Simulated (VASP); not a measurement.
SiO2 (CdI2 type), 3 atoms in the cell. It takes space group P-3m1 (No. 164, trigonal). Conventional cell: a = 2.698 Å, b = 2.698 Å, c = 5.531 Å, α = 90.00°, β = 90.00°, γ = 120.00°. Within 2.4 Å of Si (site symmetry -3m) lie 6 O at 1.81 Å. Within 2.5 Å of O (site symmetry 3m) lie 3 Si at 1.81 Å and 3 O at 2.40 Å. 

| Quantity | Value |
| --- | --- |
| Program | VASP 6.6.1 |
| Task | single point |
| Functional | PBE |
| Potentials or basis | VASP PAW PBE potentials, release 64 (Si, O) |
| Cutoff | 520 eV |
| k mesh | 16 × 16 × 9 |
| Occupations | fermi-dirac, width 0.03 eV |
| Spin | no spin polarisation |
| Dipole correction | no |
| Further INCAR settings | ALGO = Normal; EDIFF = 1e-07; NBANDS = 15 |

Potentials or basis: VASP PAW PBE potentials, release 64 (Si, O).

The run is started by

```sh
$ cat potpaw_PBE.64/Si/POTCAR potpaw_PBE.64/O/POTCAR > POTCAR
$ mpirun -np 1 vasp_std > vasp.out
```

Hardware: 1 thread of Intel(R) Xeon(R) 6975P-C (Granite Rapids) (shared host).

Task: How long does it take, and how much memory?

Result: Run time: 42 s on 1 thread of Intel(R) Xeon(R) 6975P-C (Granite Rapids), on a shared host, peak memory 0.21 GiB. Counts: scf iterations 13, k points 234.
